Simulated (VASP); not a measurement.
A run of VASP 6.6.1:

The input POSCAR:

```
MgS
1.0
    0.0000000000      2.8308768389      2.8308768389
    2.7932261770      0.0000000000      2.8308768389
    2.7932261770      2.8308768389      0.0000000000
Mg S
1 1
Direct
    0.0000000000      0.0000000000      0.0000000000
    0.2500000000      0.2500000000      0.2500000000
```

Contents of INCAR.step1:

```
SYSTEM = MgS
ALGO = Normal
EDIFF = 1E-5
ENCUT = 520
GGA = PE
ISIF = 2
ISMEAR = 0
LASPH = .TRUE.
LCHARG = .FALSE.
LREAL = .FALSE.
LWAVE = .TRUE.
NBANDS = 11
NELM = 80
PREC = Accurate
SIGMA = 0.01
```

Contents of INCAR.step2:

```
SYSTEM = MgS
ALGO = Normal
EDIFF = 1E-7
ENCUT = 520
GGA = PE
HFSCREEN = 0.2079
ISIF = 2
ISMEAR = 0
ISTART = 1
LASPH = .TRUE.
LCHARG = .FALSE.
LHFCALC = .TRUE.
LREAL = .FALSE.
LWAVE = .FALSE.
NBANDS = 11
NELM = 80
PREC = Accurate
PRECFOCK = Normal
SIGMA = 0.01
```

Contents of KPOINTS:

```
k-points
0
G
  6 6 6
  0 0 0
```

Potentials or basis: VASP PAW PBE potentials, release 64 (Mg, S).

The run is started by

```sh
$ cat potpaw_PBE.64/Mg/POTCAR potpaw_PBE.64/S/POTCAR > POTCAR
$ cp INCAR.step1 INCAR
$ mpirun -np 1 vasp_std > vasp.out
$ cp INCAR.step2 INCAR
$ mpirun -np 1 vasp_std > vasp.out
```

Hardware: 1 thread of Intel Xeon 8259CL (shared host).

Question: How long does it take, and how much memory?

Answer: Wall time 41 min on 1 thread of Intel Xeon 8259CL, on a shared host, peak memory 0.3 GiB. Counts: k points 30.
